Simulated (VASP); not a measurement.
PbF2:

```xyz
3
Lattice="0.0000 2.9698 2.9698 2.9698 0.0000 2.9698 2.9698 2.9698 0.0000" Properties=species:S:1:pos:R:3 pbc="T T T"
Pb    0.0000    0.0000    0.0000
F     1.4849    1.4849    1.4849
F     4.4548    4.4548    4.4548
```

Base run:

| Quantity | Value |
| --- | --- |
| Program | VASP 6.6.1 |
| Functional | PBE |
| Potentials or basis | VASP PAW PBE potentials, release 64 (Pb_d, F) |
| Cutoff | 600 eV |
| k mesh | 8 × 8 × 8 |
| Occupations | gaussian, width 0.05 eV |
| Spin | no spin polarisation |

Its results: band gap on the k mesh 4.42 eV (least direct gap 4.56 eV); pressure 1.9 GPa.

Task: The run is repeated on the same cell with these changes: functional from PBE to revPBE; dispersion from none to D4. What comes out?

Result: Band gap on the k mesh 4.52 eV (least direct gap 4.66 eV); pressure 8.7 GPa.

Several settings changed at once.

Caveats: spin-orbit coupling is left out, which moves the levels of the heavy elements; the cell stands under pressure (at least some runs); the PAW data sets were made with another functional, which shifts forces and pressure a little (at least some runs).

A k mesh can miss the band edges.

Wall times with 3 atoms in the input: PBE single point, 34 s on one MPI rank of Intel Xeon (Emerald Rapids); revPBE+D4 single point, 63 s on one MPI rank of Intel Xeon 8481C. Launch command: `mpirun -np 1 vasp_std > vasp.out`. Each time covers all that its run computed. The hosts were shared, so the times are rough.
